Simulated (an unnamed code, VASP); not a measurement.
# RbVSe3: VASP beside the unnamed code

File INCAR:

```
PREC = Accurate
ENCUT = 500
EDIFF = 1E-7
ISMEAR = 0
SIGMA = 0.1
LREAL = False
LASPH = True
NELM = 200
ALGO = Normal
ISIF = 3
LWAVE = False
LCHARG = False
ISPIN = 2
MAGMOM = 0 3.47 -0.33 -0.33 -0.33
LORBIT = 11
LMAXMIX = 4
GGA = PE
IBRION = 2
NSW = 90
EDIFFG = -0.04
GGA_COMPAT = False
NELMIN = 4
```

Contents of KPOINTS:

```
regular mesh
0
Gamma
  4 4 4
```

POSCAR

```
RbVSe3
1.0
    5.0056576231      0.0000000000      0.0000000000
    0.0000000000      5.0056576231      0.0000000000
    0.0000000000      0.0000000000      5.0056576231
Rb V Se
1 1 3
Direct
    0.5000000000      0.5000000000      0.5000000000
    0.0000000000      0.0000000000      0.0000000000
    0.0000000000      0.5000000000      0.5000000000
    0.5000000000      0.0000000000      0.5000000000
    0.5000000000      0.5000000000      0.0000000000
```

Input for the unnamed code:

```yaml
crystal:
  lattice:
    - [5.0056576231, 0.0, 0.0]
    - [0.0, 5.0056576231, 0.0]
    - [0.0, 0.0, 5.0056576231]
  atoms:
    - { symbol: Rb, position: [0.5, 0.5, 0.5] }
    - { symbol: V, position: [0.0, 0.0, 0.0], spin: 3.47 }
    - { symbol: Se, position: [0.0, 0.5, 0.5], spin: -0.33 }
    - { symbol: Se, position: [0.5, 0.0, 0.5], spin: -0.33 }
    - { symbol: Se, position: [0.5, 0.5, 0.0], spin: -0.33 }
basis:
  ecutwfc: 420
kpoints:
  mp_grid: { grid: [4, 4, 4] }
hamiltonian:
  xc: pbe
scf:
  occupations: { method: gaussian, width: 0.1 }
  lower_state_search: "off"
output:
  forces: true
  stress: true
  eigenvalues: true
  populations: true
magnetization:
  spin_polarized: true
relax:
  adjacent_minimum: "off"
  f_tol: 0.04
  max_steps: 70
  cell: { stress_tol: 0.4 }
```

Alike in both runs: task relaxation of cell and atoms; functional PBE; k mesh 4 × 4 × 4; occupations gaussian, width 0.1 eV; collinear spin.

```csv
,VASP,unnamed code
version,VASP 6.6.1,unnamed code
potentials or method,"VASP PAW PBE potentials, release 64 (Rb_sv, V_sv, Se)","scalar-relativistic, plane waves, PAW"
plane-wave cutoff (eV),500,420
valence electrons in the cell,40,70
```

VASP gave:

```
gap on the k mesh at the Fermi level, each at its own relaxed structure (eV)  : none
net moment per atom (μB)                                                      : 0.00
size of the moment on the site where the two differ most (μB)                 : 0.01
relaxed volume (Å³/atom)                                                      : 34.74
relaxed length of the cell vector where the two differ most in proportion (Å) : 5.580
```

**Question.** Which values does the unnamed code return?

**Answer.** gap on the k mesh at the Fermi level, each at its own relaxed structure (eV): none; net moment per atom (μB): 0.31; size of the moment on the site where the two differ most (μB): 3.51; relaxed volume (Å³/atom): 37.10; relaxed length of the cell vector where the two differ most in proportion (Å): 5.703.

The net moments are unlike, so the other rows may belong to different states. Site moments also hang on the region over which each program counts them. A gap of «none» marks a metal or a gap that the smearing closes. VASP's potentials hold 40 valence electrons a cell and the unnamed code's 70, so a difference there can come from the potentials and not from the codes.

Noted on VASP's run: the volume moved by over 15 %.

Wall times: PBE cell relaxation in the unnamed code, 1.7 min on one thread of Intel Xeon Platinum 8488C (Sapphire Rapids). The hosts were shared, so the times are rough. The unnamed code was a development build.
